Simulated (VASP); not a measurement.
Mg3Sb2, 5 atoms in the cell. It takes space group P-3m1 (No. 164, trigonal). The conventional cell has a = 4.582 Å, b = 4.582 Å, c = 7.244 Å, α = 90.00°, β = 90.00°, γ = 120.00°. Within 3.7 Å of Sb (site symmetry 3m) lie 7 Mg at 2.82 to 3.15 Å. Mg (site symmetry -3m) has 6 Sb at 3.15 Å and 6 Mg at 3.77 Å within 4.1 Å. Within 3.8 Å of Mg (site symmetry 3m) lie 4 Sb at 2.82 to 2.86 Å and 6 Mg at 3.25 to 3.77 Å. 

| Item | Value |
| --- | --- |
| Program | VASP 6.6.1 |
| Task | band structure |
| Functional | PBEsol |
| Potentials or basis | VASP PAW PBE potentials, release 64 (Sb, Mg) |
| Cutoff | 500 eV |
| k mesh | 7 × 7 × 4 |
| Occupations | gaussian, width 0.03 eV |
| Spin | no spin polarisation |
| Tolerance level | standard |
| Purpose | bands |
| Route | KPOINTS_OPT |
| Further INCAR settings | ALGO = Normal; EDIFF = 1e-07; NBANDS = 33 |

Potentials or basis: VASP PAW PBE potentials, release 64 (Sb, Mg).

Run with:

```bash
$ cat potpaw_PBE.64/Sb/POTCAR potpaw_PBE.64/Mg/POTCAR > POTCAR
$ mpirun -np 1 vasp_std > vasp.out
```

Hardware: 1 thread of AMD EPYC 9R45 96-Core Processor (Zen 5), on a shared host.

Estimate the wall time of this run.

Run time: 6.1 min on 1 thread of AMD EPYC 9R45 96-Core Processor (Zen 5), with other jobs on the host, peak memory 0.32 GiB. Counts: k points 28.
